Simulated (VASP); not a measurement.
Runs of VASP 6.6.1 on HfO2. The structure is that of space group I4/mmm (No. 139), or close to it. The cells are those of the table. 

| cell | gap on the mesh (eV) | pressure (GPa) |
| --- | --- | --- |
| a = 3.620, b = 3.620, c = 3.472 Å, angles 61.3, 61.3, 57.3°, 3 atoms | (a) | -1.6 |
| a = 3.401, b = 3.401, c = 3.472 Å, angles 59.3, 59.3, 61.4°, 3 atoms | 4.07 | (b) |
| a = 3.628, b = 3.628, c = 3.328 Å, angles 62.7, 62.7, 54.6°, 3 atoms | 1.82 | 13.3 |
| a = 3.551, b = 3.551, c = 3.328 Å, angles 62.1, 62.1, 55.9°, 3 atoms | (c) | 26.4 |

Alike in all rows: task single point; level r2SCAN; potentials or basis VASP PAW PBE potentials, release 64 (Hf_pv, O); no spin polarisation; k mesh 8 × 8 × 8; cutoff (eV) 660; smearing gaussian 0.05 eV.

**Question.** Fill in the values left out.

**Answer.** (a) 3.35; (b) 41.3; (c) 2.63.

Caveats: the PAW data sets were made with another functional, which shifts forces and pressure a little; spin-orbit coupling is left out, which moves the levels of the heavy elements; the stress differs along the axes, from -29 to 12 GPa (at least some runs); the stress differs along the axes, from 33 to 58 GPa (at least some runs); the stress differs along the axes, from -47 to 43 GPa (at least some runs); the stress differs along the axes, from -21 to 50 GPa (at least some runs).

A k mesh can miss the band edges, and the runs leave out spin-orbit coupling on Hf.

Cost: 4 timed runs behind this (r2SCAN single point; inputs of 3 atoms) took 3.4 to 5.5 min of wall time each, on one MPI rank of Intel Xeon 8481C. Launch command: `mpirun -np 1 vasp_std > vasp.out`. The hosts were shared, so the times are rough.
